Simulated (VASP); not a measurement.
# KF (Fm-3m) in VASP: notebook

KF is run at these levels: LDA; tasks: single point, relaxation of cell and atoms.

Everything below comes from runs of VASP 6.6.1. Logs are shortened: lines on timing, memory, paths and dates and some standing lists are left out, and cuts for length are marked.

## 1. The cell of the first run

It takes space group Fm-3m (No. 225, cubic). The conventional cell has a = 5.309 Å, b = 5.309 Å, c = 5.309 Å, α = 90.00°, β = 90.00°, γ = 90.00°. Within 3.5 Å of K (site symmetry m-3m) lie 6 F at 2.65 Å. Within 3.5 Å of F (site symmetry m-3m) lie 6 K at 2.65 Å.

## 2. Single point, LDA

File INCAR:

```
SYSTEM = KF
PREC = Accurate
ENCUT = 600
EDIFF = 1E-6
ISMEAR = 0
SIGMA = 0.1
LREAL = .FALSE.
LASPH = .TRUE.
NELM = 120
ALGO = Normal
ISIF = 2
LWAVE = .FALSE.
LCHARG = .TRUE.
LELF = .TRUE.
LVHAR = .TRUE.
NBANDS = 15
GGA_COMPAT = .FALSE.
```

File KPOINTS:

```
regular mesh
0
G
  6 6 6
  0 0 0
```

File POSCAR:

```
KF
1.0
    0.0000000000      2.6544134000      2.6544134000
    2.6544134000      0.0000000000      2.6544134000
    2.6544134000      2.6544134000      0.0000000000
K F
1 1
Direct
    0.0000000000      0.0000000000      0.0000000000
    0.5000000000      0.5000000000      0.5000000000
```

Potentials or basis: VASP PAW LDA potentials, release 64 (K_sv, F).

Launch:

```
$ cat potpaw_LDA.64/K_sv/POTCAR potpaw_LDA.64/F/POTCAR > POTCAR
$ mpirun -np 1 vasp_std > vasp.out
```

OUTCAR:

```text
SYSTEM = KF
   PREC = Accurate
   ENCUT = 600
   EDIFF = 1E-6
   ISMEAR = 0
   LREAL = .FALSE.
   LASPH = .TRUE.
   NELM = 120
   ISIF = 2

 ion  position               nearest neighbor table
   1  0.000  0.000  0.000-   2 2.65   2 2.65   2 2.65   2 2.65   2 2.65   2 2.65
   2  0.500  0.500  0.500-   1 2.65   1 2.65   1 2.65   1 2.65   1 2.65   1 2.65

  LATTYP: Found a face centered cubic cell.
 ALAT       =     5.3088268000

  Lattice vectors:

 A1 = (   0.0000000000,   2.6544134000,   2.6544134000)
 A2 = (   2.6544134000,   0.0000000000,   2.6544134000)
 A3 = (   2.6544134000,   2.6544134000,   0.0000000000)

Analysis of symmetry for initial positions (statically):
=====================================================================
 Subroutine PRICEL returns:
 Original cell was already a primitive cell.

 Routine SETGRP: Setting up the symmetry group for a
 face centered cubic supercell.

 Subroutine GETGRP returns: Found 48 space group operations
 (whereof 48 operations were pure point group operations)
 out of a pool of 48 trial point group operations.

The static configuration has the point symmetry O_h .

Analysis of symmetry for dynamics (positions and initial velocities):
=====================================================================
 Subroutine PRICEL returns:
 Original cell was already a primitive cell.

 Routine SETGRP: Setting up the symmetry group for a
 face centered cubic supercell.

 Subroutine GETGRP returns: Found 48 space group operations
 (whereof 48 operations were pure point group operations)
 out of a pool of 48 trial point group operations.

The dynamic configuration has the point symmetry O_h .

 Subroutine INISYM returns: Found 48 space group operations
 (whereof 48 operations are pure point group operations),
 and found     1 'primitive' translations

----------------------------------------------------------------------------------------

                                     Primitive cell

  volume of cell :      37.4055

  direct lattice vectors                    reciprocal lattice vectors
     0.000000000  2.654413400  2.654413400    -0.188365535  0.188365535  0.188365535
     2.654413400  0.000000000  2.654413400     0.188365535 -0.188365535  0.188365535
     2.654413400  2.654413400  0.000000000     0.188365535  0.188365535 -0.188365535

  length of vectors
     3.753907430  3.753907430  3.753907430     0.326258677  0.326258677  0.326258677

  position of ions in fractional coordinates (direct lattice)
     0.000000000  0.000000000  0.000000000
     0.500000000  0.500000000  0.500000000

  ion indices of the primitive-cell ions
   primitive index   ion index
                 1           1
                 2           2

----------------------------------------------------------------------------------------

 KPOINTS: regular mesh

Automatic generation of k-mesh.
 Grid dimensions read from file:
 generate k-points for:    6    6    6

 Generating k-lattice:

  Cartesian coordinates                     Fractional coordinates (reciprocal lattice)
    -0.031394256  0.031394256  0.031394256     0.166666667  0.000000000  0.000000000
     0.031394256 -0.031394256  0.031394256     0.000000000  0.166666667  0.000000000
     0.031394256  0.031394256 -0.031394256     0.000000000  0.000000000  0.166666667

  Length of vectors
     0.054376446  0.054376446  0.054376446

  Shift w.r.t. Gamma in fractional coordinates (k-lattice)
     0.000000000  0.000000000  0.000000000

 Subroutine IBZKPT returns following result:
 ===========================================

 Found     16 irreducible k-points:

 Following reciprocal coordinates:
            Coordinates               Weight
  0.000000  0.000000  0.000000      1.000000
  0.166667  0.000000  0.000000      8.000000
  0.333333  0.000000  0.000000      8.000000
  0.500000  0.000000  0.000000      4.000000
  0.166667  0.166667  0.000000      6.000000
  0.333333  0.166667  0.000000     24.000000
[... 8 lines left out ...]
 -0.333333  0.333333  0.166667     24.000000
 -0.333333  0.500000  0.166667     12.000000
   k-points           NKPTS =     16   k-points in BZ     NKDIM =     16   number of bands    NBANDS=     15
   number of dos      NEDOS =    301   number of ions     NIONS =      2
   total plane-waves  NPLWV =  27000
   dimension x,y,z NGX =    30 NGY =   30 NGZ =   30
   dimension x,y,z NGXF=    60 NGYF=   60 NGZF=   60
   ions per type =               1   1
   NGX,Y,Z   is equivalent  to a cutoff of  13.29, 13.29, 13.29 a.u.
   NGXF,Y,Z  is equivalent  to a cutoff of  26.57, 26.57, 26.57 a.u.
 SYSTEM =  KF
   PREC   = accura    normal or accurate (medium, high low for compatibility)
   ISTART =      0    job   : 0-new  1-cont  2-samecut
   ICHARG =      2    charge: 1-file 2-atom 10-const
   ISPIN  =      1    spin polarized calculation?
   LNONCOLLINEAR =      F non collinear calculations
   LSORBIT =      F    spin-orbit coupling
   LASPH  =      T    aspherical Exc in radial PAW
   ENCUT  =  600.0 eV  44.10 Ry    6.64 a.u.   7.50  7.50  7.50*2*pi/ulx,y,z
   NELM   =    120;   NELMIN=  2; NELMDL= -5     # of ELM steps
   EDIFF  = 0.1E-05   stopping-criterion for ELM
   LREAL  =      F    real-space projection
[... 7 lines left out ...]
   TEBEG  =    0.0;   TEEND  =   0.0 temperature during run
   PSTRESS=    0.0 pullay stress
   NELECT =      16.0000    total number of electrons
   NUPDOWN=      -1.0000    fix difference up-down
   EMIN   =  10.00;   EMAX   =-10.00  energy-range for DOS
   EFERMI =   0.00;   METHOD = LEGACY
   ISMEAR =     0;   SIGMA  =   0.10  broadening in eV -4-tet -1-fermi 0-gaus
   EFERMI_NEDOS =   21; number of points for ismear=-14 and -15
   IALGO  =     38    algorithm
   IMIX   =      4    mixing-type and parameters
     AMIX     =   0.40;   BMIX     =  1.00
     AMIX_MAG =   1.60;   BMIX_MAG =  1.00
  volume/ion in A,a.u.               =      18.70       126.21
  Fermi-wavevector in a.u.,A,eV,Ry     =   1.233492  2.330962 20.701292  1.521502
  Thomas-Fermi vector in A             =   2.368220
   LORBIT       =      0    0 simple, 1 ext, 2 COOP (PROOUT), +10 PAW based schemes
   GGA     = CA    functional components
   LHFCALC =     F    Hartree Fock is set to
   AEXX    =    0.0000 exact exchange contribution
   IVDW    =     0    specifies the selected vdW correction
   LEPSILON=     F    determine dielectric tensor
   LRPA    =     F    only Hartree local field effects (RPA)
 non-spin polarized calculation
 Gauss-broadening in eV      SIGMA  =   0.10
  energy-cutoff  :      600.00
  volume of cell :       37.41
 maximum number of plane-waves:      1272
 NGX is ok and might be reduce to    30

 number of electron      16.0000003 magnetization

 Free energy of the ion-electron system (eV)
  ---------------------------------------------------
  ext. energy  EPLUGINS =         0.00000000
  ---------------------------------------------------
  free energy    TOTEN  =        -9.04963917 eV

  energy without entropy =       -9.04963917  energy(sigma->0) =       -9.04963917

 E-fermi :  -2.6788     XC(G=0):  -9.2139

 val. band max:       -3.1808351883   @ k =   0.0000   0.0000   0.0000
 cond. band min:       2.7128307692   @ k =   0.0000   0.0000   0.0000
 fundamental gap:      5.8936659575
 Fermi energy:        -2.6787963362

 k-point     1 :       0.0000    0.0000    0.0000
  band No.  band energies     occupation
      1     -28.7584      2.00000
      2     -21.4083      2.00000
      3     -12.2153      2.00000
      4     -12.2153      2.00000
      5     -12.2153      2.00000
      6      -3.1808      2.00000
      7      -3.1808      2.00000
      8      -3.1808      2.00000
      9       2.7128      0.00000
     10       7.3875      0.00000
     11       7.3875      0.00000
     12       7.3875      0.00000
     13       9.1483      0.00000
     14       9.1483      0.00000
     15      13.3187      0.00000

 k-point     2 :       0.1667    0.0000    0.0000
  band No.  band energies     occupation
      1     -28.7301      2.00000
      2     -21.4353      2.00000
      3     -12.2927      2.00000
      4     -12.2255      2.00000
      5     -12.2255      2.00000
      6      -3.4392      2.00000
      7      -3.2798      2.00000
      8      -3.2798      2.00000
      9       3.4825      0.00000
     10       6.9513      0.00000
     11       7.7686      0.00000
     12       7.7686      0.00000
     13       9.4222      0.00000
     14       9.4222      0.00000
     15      14.6526      0.00000

 k-point     3 :       0.3333    0.0000    0.0000
  band No.  band energies     occupation
      1     -28.6726      2.00000
      2     -21.4904      2.00000
      3     -12.4449      2.00000
      4     -12.2454      2.00000
      5     -12.2454      2.00000
      6      -3.8649      2.00000
      7      -3.4708      2.00000
      8      -3.4708      2.00000
      9       5.0650      0.00000
     10       6.6923      0.00000
     11       8.5406      0.00000
     12       8.5406      0.00000
     13      10.3034      0.00000
     14      10.3034      0.00000
     15      14.6439      0.00000
[... 199 lines left out ...]
 k-point    15 :      -0.3333    0.3333    0.1667
  band No.  band energies     occupation
      1     -28.6224      2.00000
      2     -21.4762      2.00000
      3     -12.6196      2.00000
      4     -12.5664      2.00000
      5     -12.3054      2.00000
      6      -3.6989      2.00000
      7      -3.4206      2.00000
      8      -3.3961      2.00000
      9       6.1648      0.00000
     10       6.4963      0.00000
     11       8.2314      0.00000
     12      10.0602      0.00000
     13      10.6844      0.00000
     14      11.8109      0.00000
     15      12.3559      0.00000

 k-point    16 :      -0.3333    0.5000    0.1667
  band No.  band energies     occupation
      1     -28.6162      2.00000
      2     -21.4545      2.00000
      3     -12.7642      2.00000
      4     -12.5622      2.00000
      5     -12.3478      2.00000
      6      -3.5265      2.00000
      7      -3.3688      2.00000
      8      -3.2964      2.00000
      9       5.5101      0.00000
     10       7.2307      0.00000
     11       7.7156      0.00000
     12      10.3810      0.00000
     13      11.2286      0.00000
     14      11.8353      0.00000
     15      12.1946      0.00000

------------------------ aborting loop because EDIFF is reached ----------------------------------------

  FORCE on cell =-STRESS in cart. coord.  units (eV):
  Direction    XX          YY          ZZ          XY          YZ          ZX
  --------------------------------------------------------------------------------------
  -------------------------------------------------------------------------------------
  Total       -0.6776127     -0.6776127     -0.6776127     -0.0000000     -0.0000000      0.0000000
  in kB      -29.0239441    -29.0239441    -29.0239441     -0.0000000     -0.0000000      0.0000000
  external PRESSURE =     -29.0239441 kB  Pullay stress =       0.0000000 kB

 VOLUME and BASIS-vectors are now :
 -----------------------------------------------------------------------------
  energy-cutoff  :      600.00
  volume of cell :       37.41
      direct lattice vectors                 reciprocal lattice vectors
     0.000000000  2.654413400  2.654413400    -0.188365535  0.188365535  0.188365535
     2.654413400  0.000000000  2.654413400     0.188365535 -0.188365535  0.188365535
     2.654413400  2.654413400  0.000000000     0.188365535  0.188365535 -0.188365535

 POSITION                                       TOTAL-FORCE (eV/Angst)
 -----------------------------------------------------------------------------------
      0.00000      0.00000      0.00000        -0.000000     -0.000000     -0.000000
      2.65441      2.65441      2.65441         0.000000      0.000000      0.000000
 -----------------------------------------------------------------------------------
    total drift:                                0.000000      0.000000      0.000000

  FREE ENERGIE OF THE ION-ELECTRON SYSTEM (eV)
  ---------------------------------------------------
  free  energy   TOTEN  =        -9.0496391665 eV

  energy  without entropy=       -9.0496391665  energy(sigma->0) =       -9.04963917
```

It took 14 s on 1 thread of Intel Xeon (Emerald Rapids), shared host; peak memory 0.15 GiB.

What came out:

| Item | Value |
| --- | --- |
| Free energy | -9.0496 eV |
| Pressure | -2.9 GPa |
| Band gap on the k mesh | 5.89 eV |

(Continued in part 2 of 2.)
